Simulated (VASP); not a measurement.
Input of a VASP 6.6.1 run:

Contents of INCAR:

```
SYSTEM = NiO
ALGO = Normal ; EDIFF = 1E-7
EDIFFG = -0.005 ; ENCUT = 600
GGA = PS ; GGA_COMPAT = .False.
IBRION = 2 ; ISIF = 3
ISMEAR = 0 ; ISPIN = 2
LASPH = .True. ; LCHARG = .False.
LMAXMIX = 4 ; LORBIT = 11
LREAL = .False. ; LWAVE = .False.
MAGMOM = 0.71 0.12 ; NELM = 200
NELMIN = 4 ; NSW = 100
PREC = Accurate ; SIGMA = 0.1
```

The input KPOINTS:

```
k-points
0
Gamma
  18 18 18
  0 0 0
```

File POSCAR:

```
NiO
1.0
    0.0000000000      2.0388855821      2.0388855821
    2.0388855821      0.0000000000      2.0388855821
    2.0388855821      2.0388855821      0.0000000000
Ni O
1 1
Direct
    0.0000000000      0.0000000000      0.0000000000
    0.5000000000      0.5000000000      0.5000000000
```

Potentials or basis: VASP PAW PBE potentials, release 64 (Ni, O).

The run is started by

```console
$ cat potpaw_PBE.64/Ni/POTCAR potpaw_PBE.64/O/POTCAR > POTCAR
$ mpirun -np 1 vasp_std > vasp.out
```

Q: What does it give for the relaxed cell?

A: a = 2.908 Å, b = 2.908 Å, c = 2.908 Å, α = 60.00°, β = 60.00°, γ = 60.00°.

Q: Estimate the space group after relaxing (to 0.1 Å).

A: Fm-3m (No. 225).

Final structure:
```
CELL_PARAMETERS angstrom
0.00000 2.05644 2.05644
2.05644 0.00000 2.05644
2.05644 2.05644 0.00000
ATOMIC_POSITIONS crystal
Ni 0.00000 0.00000 0.00000
O 0.50000 0.50000 0.50000
```

Caveat: a cell with one magnetic atom can't hold antiferromagnetic order, which such compounds often take. Zero-point motion and thermal expansion aren't in these numbers.

Run time: the PBEsol cell relaxation behind this (2 atoms in its input) took 11 min of wall time on one MPI rank of virtual AMD Turin. The host was shared, so the time is rough.
